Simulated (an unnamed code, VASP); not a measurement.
Two plane-wave programs on TaN

```xyz
2
Lattice="0.0000 2.2338 2.1567 2.2338 0.0000 2.1567 2.2338 2.2338 0.0000" Properties=species:S:1:pos:R:3 pbc="T T T"
Ta    2.2551    2.2338    2.1567
N    -0.2742    0.0000    0.0000
```

Change from the starting cell: mode 4 frozen in at -0.271 Å, strain +e along z and -e/2 along x and y -0.0233.

Alike in both runs: task single point; functional PBE; k mesh 18 × 18 × 18; occupations gaussian, width 0.15 eV; no spin polarisation.

|  | VASP | unnamed code |
| --- | --- | --- |
| version | VASP 6.6.1 | unnamed code |
| potentials or method | VASP PAW PBE potentials, release 64 (Ta_pv, N) | scalar-relativistic, plane waves, PAW |
| plane-wave cutoff (eV) | 520 | 520 |
| valence electrons in the cell | 16 | 18 |

|  | VASP | unnamed code | unnamed code less VASP |
| --- | --- | --- | --- |
| gap on the k mesh at the Fermi level (eV) | none | none | - |
| pressure (GPa) | 15.5 | 14.3 | -1.17 |
| traceless stress, the component that is largest in VASP (GPa) | 19.91 | 19.43 | -0.485 |
| rms of the force components (eV/Å) | 1.724 | 1.696 | -0.0273 |

Atom by atom the forces differ by 0.027 eV/Å (rms over components). A gap of «none» marks a metal or a gap that the smearing closes. The functional is the same, so the differences come from potentials, cutoffs and numerics. VASP's potentials hold 16 valence electrons a cell and the unnamed code's 18, so a difference there can come from the potentials and not from the codes.

Neither program's run includes spin-orbit coupling.

Run times:

- unnamed code: 25 s of wall time on 1 thread of an Intel Xeon Platinum 8259CL (Skylake/Cascade Lake), started by `dft run input.yaml --threads 1 --pin off --max-ram 2048MiB --backend cpu --events-out ev --progress --plain --runs-dir out`.

Each run was timed once on a host shared with other jobs, which can slow it. A run may also have computed things that aren't shown. The unnamed code was a development build.
